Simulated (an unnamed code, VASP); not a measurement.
**Pb in VASP and in the unnamed code**

```
Pb
1.0
    -2.07864    2.07864    2.07864
     2.07864   -2.07864    2.07864
     2.07864    2.07864   -2.07864
Pb
1
Direct
  0.00000 0.00000 0.00000
```

Change from the starting cell: strain +0.050 along x and y, +0.050 along z, atoms carried along.

Alike in both runs: task single point; functional LDA; k mesh 18 × 18 × 18; occupations gaussian, width 0.15 eV; no spin polarisation.

|  | VASP | unnamed code |
| --- | --- | --- |
| version | VASP 6.6.1 | unnamed code |
| potentials or method | VASP PAW LDA potentials, release 64 (Pb_d) | scalar-relativistic, plane waves, PAW |
| plane-wave cutoff (eV) | 520 | 420 |
| valence electrons in the cell | 14 | 14 |

|  | VASP | unnamed code | unnamed code less VASP |
| --- | --- | --- | --- |
| gap on the k mesh at the Fermi level (eV) | none | none | - |
| pressure (GPa) | -6.6 | -6.6 | -0.02 |

LDA's correlation is that of Perdew and Zunger in VASP and of Perdew and Wang (1992) in the unnamed code. A gap of «none» marks a metal or a gap that the smearing closes.

Neither program's run includes spin-orbit coupling.
